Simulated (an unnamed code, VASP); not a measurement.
Two plane-wave programs on SbPd3

The input INCAR:

```
SYSTEM = SbPd3
PREC     = Accurate       ! precision mode
ENCUT    = 520            ! plane-wave cutoff, eV
EDIFF    = 1E-6           ! SCF threshold, eV
ISMEAR   = -1             ! smearing method
SIGMA    = 0.1            ! smearing width, eV
LREAL    = .FALSE.        ! projectors in reciprocal space
LASPH    = .TRUE.         ! aspherical terms in the spheres
NELM     = 100            ! most SCF steps
ALGO     = Normal         ! electronic algorithm
ISIF     = 2              ! what is computed and relaxed
LWAVE    = .FALSE.        ! write WAVECAR
LCHARG   = .FALSE.        ! write CHGCAR
GGA      = CA             ! functional
NBANDS   = 26             ! bands
```

Contents of KPOINTS:

```
regular mesh
0
G
  4 4 4
  0 0 0
```

File POSCAR:

```
SbPd3
1.0
   -0.0252000000      3.0739100000      3.3442500000
    3.1556400000     -0.0028600000      3.3219100000
    3.1509600000      3.0468900000      0.0018200000
Sb Pd
1 3
Direct
    0.4995600000      0.4978600000      0.5025400000
    0.7487797435      0.7490943598      0.7463433276
    0.2459100000      0.2551300000      0.2491000000
    0.9976200000      0.0051100000      0.9980000000
```

Input for the unnamed code:

```yaml
crystal:
  lattice:
    - [-0.0252, 3.07391, 3.34425]
    - [3.15564, -0.00286, 3.32191]
    - [3.15096, 3.04689, 0.00182]
  atoms:
    - { symbol: Sb, position: [0.49956, 0.49786, 0.50254] }
    - { symbol: Pd, position: [0.7487797435195854, 0.7490943598346833, 0.7463433275788881] }
    - { symbol: Pd, position: [0.24591, 0.25513, 0.2491] }
    - { symbol: Pd, position: [0.99762, 0.00511, 0.998] }
basis:
  ecutwfc: 540.0
  xc_grid: 2
kpoints:
  mp_grid:
    grid: [4, 4, 4]
hamiltonian:
  xc: lda
scf:
  convergence:
    dr2_threshold: 1.0e-09
  occupations:
    method: fermi_dirac
    width: 0.1
output:
  forces: true
  stress: true
```

Alike in both runs: task single point; functional LDA; k mesh 4 × 4 × 4; occupations fermi-dirac, width 0.1 eV; no spin polarisation.

|  | VASP | unnamed code |
| --- | --- | --- |
| version | VASP 6.6.1 | unnamed code |
| potentials or method | VASP PAW LDA potentials, release 64 (Sb, Pd), cutoff 520 eV | plane waves, PAW |
| valence electrons in the cell | 35 | 69 |

VASP gave:

* pressure (GPa): -5.5
* traceless stress, the component that is largest in VASP (GPa): 0.62
* rms of the force components (eV/Å): 0.062

Problem. Estimate the unnamed code's values.

Solution. Pressure (GPa): -5.8; traceless stress, the component that is largest in VASP (GPa): 0.62; rms of the force components (eV/Å): 0.062.

LDA's correlation is that of Perdew and Zunger in VASP and of Perdew and Wang (1992) in the unnamed code. Atom by atom the forces differ by 0.001 eV/Å (rms over components). VASP's potentials hold 35 valence electrons a cell and the unnamed code's 69, so a difference there can come from the potentials and not from the codes. The unnamed code's warnings: stress scf threshold loose.

The k mesh is coarse, so the values compare programs but aren't converged. Neither program's run includes spin-orbit coupling.
